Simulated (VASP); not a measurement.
Runs of VASP 6.6.1 on Pt. The structure is that of space group P6_3/mmc (No. 194), or close to it. The cells are those of the table. This isn't the form of Pt at room conditions, which is fcc.

| task | cell | k mesh | smearing | gap on the mesh (eV) | pressure (GPa) |
| --- | --- | --- | --- | --- | --- |
| single point | a = 2.761, b = 2.761, c = 4.792 Å, angles 90.0, 90.0, 120.0°, 2 atoms | 6 × 6 × 4 | gaussian 0.1 eV | none | (a) |
| single point | a = 2.708, b = 2.708, c = 4.678 Å, angles 90.0, 90.0, 120.0°, 2 atoms | 12 × 12 × 8 | fermi-dirac 0.15 eV | none | 1.6 |
| relaxation of cell and atoms | relaxed from a = 2.761, b = 2.761, c = 4.792 Å, angles 90.0, 90.0, 120.0°, 2 atoms | 12 × 12 × 4 | gaussian 0.1 eV | none | 0.1 |
| single point | a = 2.709, b = 2.709, c = 4.683 Å, angles 90.0, 90.0, 120.0°, 2 atoms | 12 × 12 × 4 | gaussian 0.1 eV | none | 0.8 |

Alike in all rows: level LDA; potentials or basis VASP PAW LDA potentials, release 64 (Pt); no spin polarisation; cutoff (eV) 500.

Problem. Fill in the values left out.

Solution. (a) -15.9.

Caveats: some runs use coarse meshes; spin-orbit coupling is left out, which moves the levels of the heavy elements.

A k mesh can miss the band edges, and the runs leave out spin-orbit coupling on Pt.

A gap of «none» marks levels without a gap at the run's occupations.

Wall times with 2 atoms in the input: LDA single point (3 runs), 8.4 to 26 s each; LDA cell relaxation, 70 s. They ran on one MPI rank of Intel Xeon (Emerald Rapids) or Intel Xeon 8481C. Launch command: `mpirun -np 1 vasp_std > vasp.out`. The times give a sense of scale, and aren't a controlled comparison. The hosts were shared, so the times are rough.
